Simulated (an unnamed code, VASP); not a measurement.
One calculation of TeW, two programs

INCAR

```
  PREC = Accurate
  ENCUT = 520
  EDIFF = 1E-6
  ISMEAR = 0
  SIGMA = 0.1
  LREAL = False
  LASPH = True
  NELM = 150
  ALGO = Normal
  ISIF = 2
  LWAVE = False
  LCHARG = False
  ISPIN = 2
  MAGMOM = 2.5 2.5 0 0
  LORBIT = 11
  LMAXMIX = 4
  GGA = PE
  NBANDS = 32
```

KPOINTS

```
Automatic mesh
0
Gamma
  12 12 8
```

Contents of POSCAR:

```
TeW
1.0
    4.6891273083      0.0000000000      0.0000000000
   -2.3445636541      4.0609033705      0.0000000000
    0.0000000000      0.0000000000      5.5115485314
W Te
2 2
Direct
    0.0000000000      0.0000000000      0.0000000000
    0.0000000000      0.0000000000      0.5000000000
    0.3333333333      0.6666666667      0.2500000000
    0.6666666667      0.3333333333      0.7500000000
```

Input for the unnamed code:

```yaml
crystal:
  lattice:
    - [4.6891273083, 0.0, 0.0]
    - [-2.3445636541, 4.0609033705, 0.0]
    - [0.0, 0.0, 5.5115485314]
  atoms:
    - { symbol: W, position: [0.0, 0.0, 0.0], spin: 2.5 }
    - { symbol: W, position: [0.0, 0.0, 0.5], spin: 2.5 }
    - { symbol: Te, position: [0.3333333333, 0.6666666667, 0.25] }
    - { symbol: Te, position: [0.6666666667, 0.3333333333, 0.75] }
basis:
  ecutwfc: 420
kpoints:
  mp_grid: { grid: [12, 12, 8] }
hamiltonian:
  xc: pbe
scf:
  occupations: { method: gaussian, width: 0.1 }
  lower_state_search: "off"
output:
  forces: true
  stress: true
  eigenvalues: true
  populations: true
magnetization:
  spin_polarized: true
```

Alike in both runs: task single point; functional PBE; k mesh 12 × 12 × 8; occupations gaussian, width 0.1 eV; collinear spin.

```csv
,VASP,unnamed code
version,VASP 6.6.1,unnamed code
potentials or method,"VASP PAW PBE potentials, release 64 (W_sv, Te)","scalar-relativistic, plane waves, PAW"
plane-wave cutoff (eV),520,420
valence electrons in the cell,40,60
```

|  | VASP | unnamed code | unnamed code less VASP |
| --- | --- | --- | --- |
| gap on the k mesh at the Fermi level (eV) | none | none | - |
| pressure (GPa) | -15.8 | -15.8 | 0.00 |
| traceless stress, the component that is largest in VASP (GPa) | -3.65 | -3.73 | -0.082 |
| net moment per atom (μB) | 0.27 | 0.27 | 0.000 |
| size of the moment on the site where the two differ most (μB) | 0.42 | 0.38 | -0.038 |

Site moments also hang on the region over which each program counts them. A gap of «none» marks a metal or a gap that the smearing closes. VASP's potentials hold 40 valence electrons a cell and the unnamed code's 60, so a difference there can come from the potentials and not from the codes.

Neither program's run includes spin-orbit coupling.

Cost of the runs:

|  | unnamed code | VASP |
| --- | --- | --- |
| wall time | 162 s | not given |
| run on | 1 thread | 1 core |
| processor | Intel Xeon at 2.5 GHz (Skylake/Cascade Lake) | virtual AMD Turin |
| launch command | `dft run input.yaml --threads 1 --pin off --max-ram 2560MiB --backend cpu --events-out ev --progress --plain --runs-dir out` | `mpirun -np 1 vasp_std > vasp.out` |

Each time is that of a single run on a shared host, so it is rough. A time includes anything else that the run computed. The unnamed code was a development build.
